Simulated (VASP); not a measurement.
Input of a VASP 6.6.1 run:

File INCAR:

```
SYSTEM = CO2
PREC = Accurate
ENCUT = 520
EDIFF = 1E-6
ISMEAR = 0
SIGMA = 0.02
LREAL = .FALSE.
LASPH = .TRUE.
NELM = 80
ALGO = Normal
ISIF = 2
LWAVE = .FALSE.
LCHARG = .FALSE.
GGA = PE
IVDW = 12
NBANDS = 25
```

File KPOINTS:

```
Automatic mesh
0
G
  6 6 6
  0 0 0
```

POSCAR

```
CO2
1.0
    4.4825578564      0.0000000000      0.0000000000
    0.0000000000      4.4825578564      0.0000000000
    0.0000000000      0.0000000000      4.8305575437
C O
2 4
Direct
    0.5000000000      0.5000000000      0.5000000000
    0.0000000000      0.0000000000      0.0000000000
    0.3155691708      0.6844308292      0.5000000000
    0.6844308292      0.3155691708      0.5000000000
    0.1844308292      0.1844308292      0.0000000000
    0.8155691708      0.8155691708      0.0000000000
```

Potentials or basis: VASP PAW PBE potentials, release 64 (C, O).

Launch:

```sh
$ cat potpaw_PBE.64/C/POTCAR potpaw_PBE.64/O/POTCAR > POTCAR
$ mpirun -np 1 vasp_std > vasp.out
```

(1) Estimate the band gap on the k mesh.

(2) What does it give for the largest force?

(3) What does it give for the pressure?

Results:

(1) 6.53 eV (least direct gap 6.84 eV).

(2) 0.643 eV/Å.

(3) 1.3 GPa.

Time and hardware: the PBE+D3(BJ) single point behind this (6 atoms in its input) took 1.9 min of wall time on one MPI rank of Intel Xeon 8259CL. The host was shared, so the time is rough.
